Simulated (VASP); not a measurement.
# V (Im-3m) in VASP: notebook

The runs below take V through vibrations by perturbation theory, single point, with PBE, PBE+U.

Program: VASP 6.6.1. These are calculated values, not measurements. Logs are shortened: lines on timing, memory, paths and dates and some standing lists are left out, and cuts for length are marked.

### Step 1. The cell of the first run

It takes space group Im-3m (No. 229, cubic). The conventional cell has a = 3.029 Å, b = 3.029 Å, c = 3.029 Å, α = 90.00°, β = 90.00°, γ = 90.00°. V (site symmetry m-3m) has 14 V at 2.62 to 3.03 Å within 3.5 Å.

### Step 2. Vibrations by perturbation theory, PBE, collinear spin, ferromagnetic start

File INCAR:

```
PREC = Accurate ; ENCUT = 500
EDIFF = 1E-8 ; ISMEAR = -1
SIGMA = 0.05 ; LREAL = F
LASPH = T ; NELM = 200
ALGO = Normal ; ISIF = 2
LWAVE = F ; LCHARG = F
ISPIN = 2 ; MAGMOM = 2
LORBIT = 11 ; LMAXMIX = 4
GGA = PE ; IBRION = 8
NSW = 1 ; GGA_COMPAT = F
```

File KPOINTS:

```
regular mesh
0
Gamma
  9 9 9
```

File POSCAR:

```
V
1.0
   -1.5143500000      1.5143500000      1.5143500000
    1.5143500000     -1.5143500000      1.5143500000
    1.5143500000      1.5143500000     -1.5143500000
V
1
Direct
    0.0000000000      0.0000000000      0.0000000000
```

Potentials or basis: VASP PAW PBE potentials, release 64 (V_sv).

Run with:

```sh
$ cat potpaw_PBE.64/V_sv/POTCAR > POTCAR
$ mpirun -np 1 vasp_std > vasp.out
```

OUTCAR:

```text
PREC = Accurate
   ENCUT = 500
   EDIFF = 1E-8
   ISMEAR = -1
   LREAL = F
   LASPH = T
   NELM = 200
   ISIF = 2
   ISPIN = 2
   LORBIT = 11
   GGA = PE
   IBRION = 8
   NSW = 1

 ion  position               nearest neighbor table
   1  0.000  0.000  0.000-

  LATTYP: Found a body centered cubic cell.
 ALAT       =     3.0287000000

  Lattice vectors:

 A1 = (  -1.5143500000,   1.5143500000,   1.5143500000)
 A2 = (   1.5143500000,  -1.5143500000,   1.5143500000)
 A3 = (   1.5143500000,   1.5143500000,  -1.5143500000)

Analysis of symmetry for initial positions (statically):
=====================================================================
 Subroutine PRICEL returns:
 Original cell was already a primitive cell.

 Routine SETGRP: Setting up the symmetry group for a
 body centered cubic supercell.

 Subroutine GETGRP returns: Found 48 space group operations
 (whereof 48 operations were pure point group operations)
 out of a pool of 48 trial point group operations.

The static configuration has the point symmetry O_h .

Analysis of symmetry for dynamics (positions and initial velocities):
=====================================================================
 Subroutine PRICEL returns:
 Original cell was already a primitive cell.

 Routine SETGRP: Setting up the symmetry group for a
 body centered cubic supercell.

 Subroutine GETGRP returns: Found 48 space group operations
 (whereof 48 operations were pure point group operations)
 out of a pool of 48 trial point group operations.

The dynamic configuration has the point symmetry O_h .

Analysis of structural, dynamic, and magnetic symmetry:
=====================================================================
 Subroutine PRICEL returns:
 Original cell was already a primitive cell.

 Routine SETGRP: Setting up the symmetry group for a
 body centered cubic supercell.

 Subroutine GETGRP returns: Found 48 space group operations
 (whereof 48 operations were pure point group operations)
 out of a pool of 48 trial point group operations.

The overall configuration has the point symmetry O_h .

 Subroutine INISYM returns: Found 48 space group operations
 (whereof 48 operations are pure point group operations),
 and found     1 'primitive' translations

----------------------------------------------------------------------------------------

                                     Primitive cell

  volume of cell :      13.8912

  direct lattice vectors                    reciprocal lattice vectors
    -1.514350000  1.514350000  1.514350000     0.000000000  0.330174662  0.330174662
     1.514350000 -1.514350000  1.514350000     0.330174662  0.000000000  0.330174662
     1.514350000  1.514350000 -1.514350000     0.330174662  0.330174662  0.000000000

  length of vectors
     2.622931140  2.622931140  2.622931140     0.466937486  0.466937486  0.466937486

  position of ions in fractional coordinates (direct lattice)
     0.000000000  0.000000000  0.000000000

  ion indices of the primitive-cell ions
   primitive index   ion index
                 1           1

----------------------------------------------------------------------------------------

 KPOINTS: regular mesh

Automatic generation of k-mesh.
 Grid dimensions read from file:
 generate k-points for:    9    9    9

 Generating k-lattice:

  Cartesian coordinates                     Fractional coordinates (reciprocal lattice)
     0.000000000  0.036686074  0.036686074     0.111111111  0.000000000  0.000000000
     0.036686074  0.000000000  0.036686074     0.000000000  0.111111111  0.000000000
     0.036686074  0.036686074  0.000000000     0.000000000  0.000000000  0.111111111

  Length of vectors
     0.051881943  0.051881943  0.051881943

  Shift w.r.t. Gamma in fractional coordinates (k-lattice)
     0.000000000  0.000000000  0.000000000
[... 99 lines left out ...]

 E-fermi :   9.3782     XC(G=0): -12.7363

 val. band max:        9.3776345440   @ k =  -0.4444   0.4444   0.1111
 cond. band min:       9.3823881078   @ k =   0.3333   0.1111   0.0000
 fundamental gap:      0.0047535638
 Fermi energy:         9.3781742105

 spin component 1

 k-point     1 :       0.0000    0.0000    0.0000
  band No.  band energies     occupation
      1     -54.4656      1.00000
      2     -27.8140      1.00000
      3     -27.8140      1.00000
      4     -27.8140      1.00000
      5       2.7563      1.00000
      6       9.6783      0.00246
      7       9.6783      0.00246
      8       9.6783      0.00246
      9      11.6436      0.00000
     10      11.6436      0.00000
     11      29.5177      0.00000
[... 310 lines left out ...]
  band No.  band energies     occupation
      1     -54.2610      1.00000
      2     -28.5433      1.00000
      3     -28.1941      1.00000
      4     -27.9407      1.00000
      5       7.0472      1.00000
      6       8.6883      1.00000
      7       8.7887      0.99999
      8      11.1211      0.00000
      9      12.6927      0.00000
     10      15.2625      0.00000
     11      18.9861      0.00000

 [... further k-points ...]

 spin component 2

 k-point     1 :       0.0000    0.0000    0.0000
  band No.  band energies     occupation
      1     -54.3602      1.00000
      2     -27.7100      1.00000
      3     -27.7100      1.00000
      4     -27.7100      1.00000
      5       2.8669      1.00000
      6       9.8093      0.00018
      7       9.8093      0.00018
      8       9.8093      0.00018
      9      11.7124      0.00000
     10      11.7124      0.00000
     11      29.6268      0.00000
[... 310 lines left out ...]
  band No.  band energies     occupation
      1     -54.1558      1.00000
      2     -28.4385      1.00000
      3     -28.0895      1.00000
      4     -27.8365      1.00000
      5       7.1496      1.00000
      6       8.7782      0.99999
      7       8.9139      0.99991
      8      11.2240      0.00000
      9      12.8083      0.00000
     10      15.3663      0.00000
     11      19.0986      0.00000

 [... further k-points ...]

------------------------ aborting loop because EDIFF is reached ----------------------------------------

  FORCE on cell =-STRESS in cart. coord.  units (eV):
  Direction    XX          YY          ZZ          XY          YZ          ZX
  --------------------------------------------------------------------------------------
  -------------------------------------------------------------------------------------
  Total       -0.4681355     -0.4681355     -0.4681355     -0.0000000     -0.0000000     -0.0000000
  in kB      -53.9937346    -53.9937346    -53.9937346     -0.0000000     -0.0000000     -0.0000000
  external PRESSURE =     -53.9937346 kB  Pullay stress =       0.0000000 kB

 VOLUME and BASIS-vectors are now :
 -----------------------------------------------------------------------------
  energy-cutoff  :      500.00
  volume of cell :       13.89
      direct lattice vectors                 reciprocal lattice vectors
    -1.514350000  1.514350000  1.514350000     0.000000000  0.330174662  0.330174662
     1.514350000 -1.514350000  1.514350000     0.330174662  0.000000000  0.330174662
     1.514350000  1.514350000 -1.514350000     0.330174662  0.330174662  0.000000000

 POSITION                                       TOTAL-FORCE (eV/Angst)
 -----------------------------------------------------------------------------------
      0.00000      0.00000      0.00000         0.000000      0.000000     -0.000000
 -----------------------------------------------------------------------------------
    total drift:                                0.000000     -0.000000      0.000000

  FREE ENERGIE OF THE ION-ELECTRON SYSTEM (eV)
  ---------------------------------------------------
  free  energy   TOTEN  =        -8.9879345815 eV

  energy  without entropy=       -8.9691775720  energy(sigma->0) =       -8.97855608

[... ionic steps 2 to 3 ...]

--------------------------------------- Ionic step        4  -------------------------------------------

 Free energy of the ion-electron system (eV)
  ---------------------------------------------------
  ---------------------------------------------------
  free energy    TOTEN  =        -0.93140434 eV

  energy without entropy =       -0.93140434

------------------------ aborting loop because EDIFF is reached ----------------------------------------

 INTERNAL STRAIN TENSOR  FOR ION    1  DIRECTION 1   (eV/Angst):
 -----------------------------------------------------------------------------
     0.01931  0.00000 -0.00000
    -0.00000  0.00555  0.00000
     0.00000  0.00000  0.00555

 INTERNAL STRAIN TENSOR FOR ION    1 for displacements in x,y,z  (eV/Angst):
          X           Y           Z          XY          YZ          ZX
  --------------------------------------------------------------------------------
  x     0.00000     0.00000     0.00000     0.00000     0.00000     0.00000
  y     0.00000     0.00000     0.00000     0.00000     0.00000     0.00000
  z     0.00000     0.00000     0.00000     0.00000     0.00000     0.00000

 SECOND DERIVATIVES (NOT SYMMETRIZED)
 ------------------------------------
               1X          1Y          1Z
  1X    -0.039777    0.000000    0.000000
  1Y     0.000000   -0.039777    0.000000
  1Z     0.000000    0.000000   -0.039777

 Eigenvectors and eigenvalues of the dynamical matrix
 ----------------------------------------------------

   1 f  =    0.436850 THz     2.744812 2PiTHz   14.571760 cm-1     1.806667 meV
             X         Y         Z           dx          dy          dz
      0.000000  0.000000  0.000000     1.000000    0.000000    0.000000

   2 f  =    0.436850 THz     2.744812 2PiTHz   14.571760 cm-1     1.806667 meV
             X         Y         Z           dx          dy          dz
      0.000000  0.000000  0.000000     0.000000    1.000000    0.000000

   3 f  =    0.436850 THz     2.744812 2PiTHz   14.571760 cm-1     1.806667 meV
             X         Y         Z           dx          dy          dz
      0.000000  0.000000  0.000000     0.000000    0.000000    1.000000

--------------------------------------------------------------------------------------------------------

 ELASTIC MODULI CONTR FROM IONIC RELAXATION (kBar)
 Direction    XX          YY          ZZ          XY          YZ          ZX
 --------------------------------------------------------------------------------
 XX           0.0000      0.0000      0.0000      0.0000      0.0000      0.0000
 YY           0.0000      0.0000      0.0000      0.0000      0.0000      0.0000
 ZZ           0.0000      0.0000      0.0000      0.0000      0.0000      0.0000
 XY           0.0000      0.0000      0.0000      0.0000      0.0000      0.0000
 YZ           0.0000      0.0000      0.0000      0.0000      0.0000      0.0000
 ZX           0.0000      0.0000      0.0000      0.0000      0.0000      0.0000
 --------------------------------------------------------------------------------

 total charge

# of ion       s       p       d       tot
------------------------------------------
    1        2.331   6.211   3.060  11.602

 magnetization (x)

# of ion       s       p       d       tot
------------------------------------------
    1        0.002   0.013   0.105   0.121
```

Wall time 50 s (1 thread of Intel Xeon Platinum 8375C at 2.90GHz (Ice Lake), shared host); peak memory 0.16 GiB.

Results:

```
Net moment                                            : 0.15 μB per cell
Site moments                                          : V +0.12 μB
Valence electrons inside the program's atomic spheres : V 11.60
```

Caveat: the cell stands under pressure or tension, which shifts response properties; a moment this small can come from the mesh or the smearing.

### Step 3. Single point, PBE+U, collinear spin, ferromagnetic start

File INCAR:

```
  ALGO = All
  EDIFF = 1E-6
  ENCUT = 530
  GGA = PE
  GGA_COMPAT = F
  ISEARCH = 1
  ISIF = 2
  ISMEAR = -1
  ISPIN = 2
  KPAR = 4
  LASPH = T
  LCHARG = F
  LDAU = T
  LDAUJ = 0
  LDAUL = 2
  LDAUPRINT = 1
  LDAUTYPE = 2
  LDAUU = 6
  LMAXMIX = 4
  LORBIT = 11
  LREAL = F
  LWAVE = F
  MAGMOM = 1.73 0.41
  NBANDS = 24
  NELM = 300
  PREC = Accurate
  SIGMA = 0.05
```

File KPOINTS:

```
k-points
0
Gamma
  9 5 9
```

File POSCAR:

```
V
1.0
    0.0000000000      0.0000000000      3.0287000000
    3.0287000000     -3.0287000000      0.0000000000
    1.5143500000      1.5143500000     -1.5143500000
V
2
Direct
    0.0000000000      0.0000000000      0.0000000000
    0.5000000000      0.5000000000      0.0000000000
```

Potentials or basis: VASP PAW PBE potentials, release 64 (V_sv).

Run with:

```sh
$ cat potpaw_PBE.64/V_sv/POTCAR > POTCAR
$ mpirun -np 4 vasp_std > vasp.out
```

Wall time 5.5 min (4 MPI ranks of AMD EPYC, shared host); peak memory 0.25 GiB.

The run converged. Its results:

```yaml
Free_energy: -7.6232 eV
Pressure: 43.6 GPa
Band_gap_on_the_k_mesh: zero (filled and empty bands overlap)
Net_moment: 0.00 μB per cell
Site_moments: V +2.51, -2.51 μB
Valence_electrons_inside_the_program's_atomic_spheres: V 11.64
```

Stress tensor (GPa, compression positive):
```
42.75  5.83  0.00
 5.83 42.75  0.00
 0.00  0.00 45.20
```

Levels at points of the mesh, in eV from the Fermi level:
Spin up:
| k point | band 10 | band 11 | band 12 | band 13 | band 14 | band 15 | band 16 | band 17 |
| --- | --- | --- | --- | --- | --- | --- | --- | --- |
| (0.00, 0.00, 0.00) | -4.52 | -3.39 | -1.90 | 0.43 | 0.47 | 2.25 | 2.76 | 2.91 |
Spin down:
| k point | band 9 | band 10 | band 11 | band 12 | band 13 | band 14 | band 15 | band 16 | band 17 | band 18 |
| --- | --- | --- | --- | --- | --- | --- | --- | --- | --- | --- |
| (0.00, 0.00, 0.00) | -7.71 | -4.52 | -3.39 | -1.90 | 0.43 | 0.47 | 2.25 | 2.76 | 2.91 | 4.71 |

Eigenvalues of the final occupation matrices:
```
    site  spin  trace               eigenvalues
site 1 d     1   2.75  0.24 0.29 0.66 0.73 0.82
site 1 d     2   0.33  0.04 0.05 0.07 0.07 0.10
site 2 d     1   0.33  0.04 0.05 0.07 0.07 0.10
site 2 d     2   2.75  0.24 0.29 0.66 0.73 0.82
```

Caveat: the cell stands under pressure; the U is typed as a test and isn't derived for this compound.

The gap in the log of VASP goes by the Fermi energy; the results here count the filled bands.